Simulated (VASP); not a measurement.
CmAs, 4 atoms in the cell. It takes space group Fm-3m (No. 225, cubic). Conventional cell: a = 5.941 Å, b = 5.941 Å, c = 5.941 Å, α = 90.00°, β = 90.00°, γ = 90.00°. Within 3.9 Å of Cm (site symmetry m-3m) lie 6 As at 2.97 Å. Within 3.9 Å of As (site symmetry m-3m) lie 6 Cm at 2.97 Å. 

* Program: VASP 6.6.1
* Task: single point
* Functional: r2SCAN
* Potentials or basis: VASP PAW PBE potentials, release 64 (Cm, As)
* Cutoff: 520 eV
* k mesh: 6 × 6 × 6
* Occupations: fermi-dirac, width 0.0398 eV
* Spin: collinear spin
* Starting moments: [7.0, -7.0, 0.0, 0.0] μB
* Hubbard terms: Cm f U = 5.6 eV
* Dipole correction: no
* Further INCAR settings: ALGO = Normal; EDIFF = 1e-06; NBANDS = 35

Potentials or basis: VASP PAW PBE potentials, release 64 (Cm, As).

Run with:

```sh
$ cat potpaw_PBE.64/Cm/POTCAR potpaw_PBE.64/As/POTCAR > POTCAR
$ cp INCAR.step1 INCAR
$ mpirun -np 1 vasp_std > vasp.out
$ cp INCAR.step2 INCAR
$ mpirun -np 1 vasp_std > vasp.out
```

Hardware: 1 thread of AMD EPYC 9R45 (Zen 5), with other jobs on the host.

Q: Estimate the wall time of this run.

A: Run time: 35 min on 1 thread of AMD EPYC 9R45 (Zen 5) (shared host), peak memory 0.68 GiB. Counts: k points 32.
